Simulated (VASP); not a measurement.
# CuHg (I4/mmm) in VASP: single point with PBEsol

Aim: the single point of CuHg with PBEsol.

Program: VASP 6.6.1. These are calculated values, not measurements. Logs are shortened: lines on timing, memory, paths and dates and some standing lists are left out, and cuts for length are marked.

### 1 The cell of the first run

The structure is tetragonal, space group I4/mmm (No. 139). The conventional cell has a = 3.997 Å, b = 3.997 Å, c = 9.738 Å, α = 90.00°, β = 90.00°, γ = 90.00°. Within 3.0 Å of Hg (site symmetry 4mm) lie 5 Cu at 2.25 to 2.85 Å and 1 Hg at 2.26 Å. Cu (site symmetry 4mm) has 5 Hg at 2.25 to 2.85 Å and 1 Cu at 2.98 Å within 3.0 Å.

### 2 Single point, PBEsol

The input, INCAR:

```
PREC = Accurate ; ENCUT = 600
EDIFF = 1E-6 ; ISMEAR = 1
SIGMA = 0.001 ; LREAL = False
LASPH = True ; NELM = 120
ALGO = Normal ; ISIF = 2
LWAVE = False ; LCHARG = False
GGA = PS ; NBANDS = 31
GGA_COMPAT = False
```

The input, KPOINTS:

```
regular mesh
0
Gamma
  5 5 5
```

The input, POSCAR:

```
CuHg
1.0
    0.0000000000      3.9971630000      0.0000000000
    3.9971630000      0.0000000000      0.0000000000
    1.9985810000      1.9985810000     -4.8690270000
Hg Cu
2 2
Direct
    0.1160000000      0.1160000000      0.7680000000
    0.8840000000      0.8840000000      0.2320000000
    0.3470000000      0.3470000000      0.3060000000
    0.6530000000      0.6530000000      0.6940000000
```

Potentials or basis: VASP PAW PBE potentials, release 64 (Hg, Cu).

The run is started by

```sh
$ cat potpaw_PBE.64/Hg/POTCAR potpaw_PBE.64/Cu/POTCAR > POTCAR
$ mpirun -np 1 vasp_std > vasp.out
```

OUTCAR:

```text
PREC = Accurate
   ENCUT = 600
   EDIFF = 1E-6
   ISMEAR = 1
   LREAL = False
   LASPH = True
   NELM = 120
   ISIF = 2
   GGA = PS

 ion  position               nearest neighbor table
   1  0.116  0.116  0.768-   3 2.25   2 2.26   4 2.85   4 2.85   4 2.85   4 2.85   2 3.85   2 3.85
                             2 3.85   2 3.85
   2  0.884  0.884  0.232-   4 2.25   1 2.26   3 2.85   3 2.85   3 2.85   3 2.85   1 3.85   1 3.85
                             1 3.85   1 3.85
   3  0.347  0.347  0.306-   1 2.25   2 2.85   2 2.85   2 2.85   2 2.85
   4  0.653  0.653  0.694-   2 2.25   1 2.85   1 2.85   1 2.85   1 2.85

  LATTYP: Found a body centered tetragonal cell.
 ALAT       =     3.9971630000
 C/A-ratio  =     2.4362414042

  Lattice vectors:

 A1 = (  -1.9985810000,   1.9985820000,   4.8690270000)
 A2 = (   1.9985820000,  -1.9985810000,   4.8690270000)
 A3 = (   1.9985810000,   1.9985810000,  -4.8690270000)

Analysis of symmetry for initial positions (statically):
=====================================================================
 Subroutine PRICEL returns:
 Original cell was already a primitive cell.

 Routine SETGRP: Setting up the symmetry group for a
 body centered tetragonal supercell.

 Subroutine GETGRP returns: Found 16 space group operations
 (whereof 16 operations were pure point group operations)
 out of a pool of 16 trial point group operations.

The static configuration has the point symmetry D_4h.

Analysis of symmetry for dynamics (positions and initial velocities):
=====================================================================
 Subroutine PRICEL returns:
 Original cell was already a primitive cell.

 Routine SETGRP: Setting up the symmetry group for a
 body centered tetragonal supercell.

 Subroutine GETGRP returns: Found 16 space group operations
 (whereof 16 operations were pure point group operations)
 out of a pool of 16 trial point group operations.

The dynamic configuration has the point symmetry D_4h.

 Subroutine INISYM returns: Found 16 space group operations
 (whereof 16 operations are pure point group operations),
 and found     1 'primitive' translations

----------------------------------------------------------------------------------------

                                     Primitive cell

  volume of cell :      77.7940

  direct lattice vectors                    reciprocal lattice vectors
     0.000000000  3.997163000  0.000000000     0.000000000  0.250177438  0.102689896
     3.997163000  0.000000000  0.000000000     0.250177438  0.000000000  0.102689896
     1.998581000  1.998581000 -4.869027000     0.000000000  0.000000000 -0.205379843

  length of vectors
     3.997163000  3.997163000  5.629926816     0.270432922  0.270432922  0.205379843

  position of ions in fractional coordinates (direct lattice)
     0.116000000  0.116000000  0.768000000
     0.884000000  0.884000000  0.232000000
     0.347000000  0.347000000  0.306000000
     0.653000000  0.653000000  0.694000000

  ion indices of the primitive-cell ions
   primitive index   ion index
                 1           1
                 2           2
                 3           3
                 4           4

----------------------------------------------------------------------------------------

 KPOINTS: regular mesh

Automatic generation of k-mesh.
 Grid dimensions read from file:
 generate k-points for:    5    5    5

 Generating k-lattice:

  Cartesian coordinates                     Fractional coordinates (reciprocal lattice)
     0.000000000  0.050035488  0.020537979     0.200000000  0.000000000 -0.000000000
     0.050035488  0.000000000  0.020537979     0.000000000  0.200000000 -0.000000000
     0.000000000  0.000000000 -0.041075969     0.000000000  0.000000000  0.200000000

  Length of vectors
     0.054086584  0.054086584  0.041075969

  Shift w.r.t. Gamma in fractional coordinates (k-lattice)
     0.000000000  0.000000000  0.000000000

 Subroutine IBZKPT returns following result:
 ===========================================

 Found     18 irreducible k-points:

 Following reciprocal coordinates:
            Coordinates               Weight
  0.000000  0.000000  0.000000      1.000000
  0.200000  0.000000  0.000000      8.000000
  0.400000  0.000000  0.000000      8.000000
  0.200000  0.200000  0.000000      8.000000
  0.400000  0.200000  0.000000     16.000000
 -0.400000  0.200000 -0.000000     16.000000
[... 10 lines left out ...]
  0.000000  0.000000  0.400000      2.000000
 -0.200000  0.000000  0.400000      4.000000
   k-points           NKPTS =     18   k-points in BZ     NKDIM =     18   number of bands    NBANDS=     31
   number of dos      NEDOS =    301   number of ions     NIONS =      4
   total plane-waves  NPLWV =  49152
   dimension x,y,z NGX =    32 NGY =   32 NGZ =   48
   dimension x,y,z NGXF=    64 NGYF=   64 NGZF=   96
   ions per type =               2   2
   NGX,Y,Z   is equivalent  to a cutoff of  13.31, 13.31, 14.17 a.u.
   NGXF,Y,Z  is equivalent  to a cutoff of  26.62, 26.62, 28.35 a.u.
 SYSTEM =  unknown system
   PREC   = accura    normal or accurate (medium, high low for compatibility)
   ISTART =      0    job   : 0-new  1-cont  2-samecut
   ICHARG =      2    charge: 1-file 2-atom 10-const
   ISPIN  =      1    spin polarized calculation?
   LNONCOLLINEAR =      F non collinear calculations
   LSORBIT =      F    spin-orbit coupling
   LASPH  =      T    aspherical Exc in radial PAW
   ENCUT  =  600.0 eV  44.10 Ry    6.64 a.u.   7.98  7.98 11.24*2*pi/ulx,y,z
   NELM   =    120;   NELMIN=  2; NELMDL= -5     # of ELM steps
   EDIFF  = 0.1E-05   stopping-criterion for ELM
   LREAL  =      F    real-space projection
   EDIFFG = 0.1E-04   stopping-criterion for IOM
   NSW    =      0    number of steps for IOM
   IBRION =     -1    ionic relax: 0-MD 1-quasi-New 2-CG
   NFREE  =      0    steps in history (QN), initial steepest desc. (CG)
   ISIF   =      2    stress and relaxation
   ISYM   =      2    0-nonsym 1-usesym 2-fastsym
   POTIM  = 0.5000    time-step for ionic-motion
   TEBEG  =    0.0;   TEEND  =   0.0 temperature during run
   PSTRESS=    0.0 pullay stress
   NELECT =      46.0000    total number of electrons
   NUPDOWN=      -1.0000    fix difference up-down
   EMIN   =  10.00;   EMAX   =-10.00  energy-range for DOS
   EFERMI =   0.00;   METHOD = LEGACY
   ISMEAR =     1;   SIGMA  =   0.00  broadening in eV -4-tet -1-fermi 0-gaus
   EFERMI_NEDOS =   21; number of points for ismear=-14 and -15
   IALGO  =     38    algorithm
   IMIX   =      4    mixing-type and parameters
     AMIX     =   0.40;   BMIX     =  1.00
     AMIX_MAG =   1.60;   BMIX_MAG =  1.00
  volume/ion in A,a.u.               =      19.45       131.24
  Fermi-wavevector in a.u.,A,eV,Ry     =   1.374080  2.596635 25.689118  1.888097
  Thomas-Fermi vector in A             =   2.499539
   LORBIT       =      0    0 simple, 1 ext, 2 COOP (PROOUT), +10 PAW based schemes
   GGA     = PS    functional components
   LHFCALC =     F    Hartree Fock is set to
   AEXX    =    0.0000 exact exchange contribution
   IVDW    =     0    specifies the selected vdW correction
   LEPSILON=     F    determine dielectric tensor
   LRPA    =     F    only Hartree local field effects (RPA)
 non-spin polarized calculation
 Methfessel and Paxton  Order N= 1 SIGMA  =   0.00
  energy-cutoff  :      600.00
  volume of cell :       77.79
 maximum number of plane-waves:      2618
   NGX = 15   NGY = 15   NGZ = 23

 number of electron      46.0000012 magnetization

 Free energy of the ion-electron system (eV)
  ---------------------------------------------------
  ext. energy  EPLUGINS =         0.00000000
  ---------------------------------------------------
  free energy    TOTEN  =        -5.74765054 eV

  energy without entropy =       -5.74764383  energy(sigma->0) =       -5.74764830

 E-fermi :   3.6533     XC(G=0): -11.0684

 val. band max:        3.6398793991   @ k =   0.2000   0.2000   0.0000
 cond. band min:       3.6538390599   @ k =   0.4000   0.4000   0.2000
 fundamental gap:      0.0139596609
 Fermi energy:         3.6533300614

 k-point     1 :       0.0000    0.0000    0.0000
  band No.  band energies     occupation
      1      -7.0245      2.00000
      2      -4.9526      2.00000
      3      -4.9526      2.00000
      4      -4.8399      2.00000
      5      -3.9816      2.00000
      6      -3.9616      2.00000
[... 23 lines left out ...]
     30      11.8495      0.00000
     31      12.0785      0.00000

 k-point     2 :       0.2000    0.0000    0.0000
  band No.  band energies     occupation
      1      -6.9559      2.00000
      2      -5.0727      2.00000
      3      -4.9976      2.00000
      4      -4.4621      2.00000
      5      -3.9655      2.00000
      6      -3.8931      2.00000
[... 23 lines left out ...]
     30      12.9162      0.00000
     31      12.9181      0.00000

 k-point     3 :       0.4000    0.0000    0.0000
  band No.  band energies     occupation
      1      -6.8625      2.00000
      2      -5.2457      2.00000
      3      -5.0588      2.00000
      4      -4.0295      2.00000
      5      -3.9491      2.00000
      6      -3.4339      2.00000
[... 23 lines left out ...]
     30      11.7857      0.00000
     31      11.7923      0.00000

 k-point     4 :       0.2000    0.2000    0.0000
  band No.  band energies     occupation
      1      -6.8841      2.00000
      2      -5.1461      2.00000
      3      -5.1070      2.00000
      4      -4.1702      2.00000
      5      -3.8852      2.00000
      6      -3.8249      2.00000
[... 431 lines left out ...]
     30      11.9662      0.00000
     31      12.6773      0.00000

 k-point    17 :       0.0000    0.0000    0.4000
  band No.  band energies     occupation
      1      -6.8010      2.00000
      2      -5.1958      2.00000
      3      -5.1958      2.00000
      4      -4.1703      2.00000
      5      -4.1377      2.00000
      6      -3.8218      2.00000
[... 23 lines left out ...]
     30      11.1716      0.00000
     31      13.7189      0.00000

 k-point    18 :      -0.2000    0.0000    0.4000
  band No.  band energies     occupation
      1      -6.7954      2.00000
      2      -5.2614      2.00000
      3      -5.1857      2.00000
      4      -4.0956      2.00000
      5      -3.8244      2.00000
      6      -3.5643      2.00000
[... 23 lines left out ...]
     30      12.6779      0.00000
     31      13.1943      0.00000

------------------------ aborting loop because EDIFF is reached ----------------------------------------

  FORCE on cell =-STRESS in cart. coord.  units (eV):
  Direction    XX          YY          ZZ          XY          YZ          ZX
  --------------------------------------------------------------------------------------
  -------------------------------------------------------------------------------------
  Total       -3.2576622     -3.2576622     29.4203771      0.0000000      0.0000030      0.0000030
  in kB      -67.0919986    -67.0919986    605.9166936      0.0000000      0.0000622      0.0000622
  external PRESSURE =     157.2442321 kB  Pullay stress =       0.0000000 kB

 VOLUME and BASIS-vectors are now :
 -----------------------------------------------------------------------------
  energy-cutoff  :      600.00
  volume of cell :       77.79
      direct lattice vectors                 reciprocal lattice vectors
     0.000000000  3.997163000  0.000000000     0.000000000  0.250177438  0.102689896
     3.997163000  0.000000000  0.000000000     0.250177438  0.000000000  0.102689896
     1.998581000  1.998581000 -4.869027000     0.000000000  0.000000000 -0.205379843

 POSITION                                       TOTAL-FORCE (eV/Angst)
 -----------------------------------------------------------------------------------
      1.99858      1.99858     -3.73941         0.000001      0.000001      5.329552
      3.99716      3.99716     -1.12961        -0.000001     -0.000001     -5.329552
      1.99858      1.99858     -1.48992         0.000000      0.000000      3.343951
      3.99716      3.99716     -3.37910        -0.000000     -0.000000     -3.343951
 -----------------------------------------------------------------------------------
    total drift:                                0.000000      0.000000     -0.000000

  FREE ENERGIE OF THE ION-ELECTRON SYSTEM (eV)
  ---------------------------------------------------
  free  energy   TOTEN  =        -5.7476505396 eV

  energy  without entropy=       -5.7476438259  energy(sigma->0) =       -5.74764830
```

Wall time 40 s (1 thread of Intel Xeon 8481C, shared host); peak memory 0.23 GiB.

What came out:

| Quantity | Value |
| --- | --- |
| Free energy | -5.7477 eV |
| Pressure | 15.7 GPa |
| Largest force | 5.330 eV/Å |
| Band gap on the k mesh | zero (bands 23 and 24 overlap by 3.06 eV) |

Forces on the atoms (eV/Å):
```
Hg   0.000  0.000  5.330
Hg   0.000  0.000 -5.330
Cu   0.000  0.000  3.344
Cu   0.000  0.000 -3.344
```

Caveat: the stress differs along the axes, from -7 to 61 GPa; the PAW data sets were made with another functional, which shifts forces and pressure a little; spin-orbit coupling is left out, which moves the levels of the heavy elements.
